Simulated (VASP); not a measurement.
Here is a VASP 6.6.1 calculation.

File INCAR:

```
SYSTEM = SiO2
PREC = Accurate ; ENCUT = 520
EDIFF = 1E-6 ; ISMEAR = 0
SIGMA = 0.02 ; LREAL = .FALSE.
LASPH = .TRUE. ; NELM = 100
ALGO = Normal ; ISIF = 2
LWAVE = .FALSE. ; LCHARG = .TRUE.
LELF = .TRUE. ; LVHAR = .TRUE.
NBANDS = 44
```

The input KPOINTS:

```
Automatic mesh
0
G
  6 6 6
  0 0 0
```

Contents of POSCAR:

```
SiO2
1.0
    0.0467953173      4.5810222435      7.1065169973
    2.3062970687      0.0146653888      7.1120918060
    2.4910640260      4.6828859221     -0.0487511120
Si O
4 8
Direct
    0.5663424871      0.5608465072      0.9320670279
    0.3040288062      0.3158322914      0.6980580460
    0.6836575129      0.6891534928      0.3179329721
    0.9459711938      0.9341677086      0.5519419540
    0.6250000000      0.1250000000      0.6250000000
    0.6250000000      0.6250000000      0.1250000000
    0.6250000000      0.6250000000      0.6250000000
    0.1250000000      0.6250000000      0.6250000000
    0.1853096687      0.8123870503      0.1782806614
    0.8383362606      0.1702147581      0.7981209160
    0.4116637394      0.0797852419      0.4518790840
    0.0646903313      0.4376129497      0.0717193386
```

Potentials or basis: VASP PAW LDA potentials, release 64 (Si, O).

Launch:

```console
$ cat potpaw_LDA.64/Si/POTCAR potpaw_LDA.64/O/POTCAR > POTCAR
$ mpirun -np 1 vasp_std > vasp.out
```

(1) What does it give for the pressure?

(2) Predict the band gap on the k mesh.

(3) What does it give for the largest force?

Answers

(1) 4.7 GPa.

(2) 5.60 eV, direct.

(3) 0.041 eV/Å.

Caveat: the cell differs from its parent crystal (biaxial strain in the a-b plane: -3.0 %, then relaxed in part).

Timing: the LDA single point behind this (12 atoms in its input) took 7.8 min of wall time on one MPI rank of Intel Xeon 6975P-C (Granite Rapids). The host was shared with other jobs, which can slow a run.
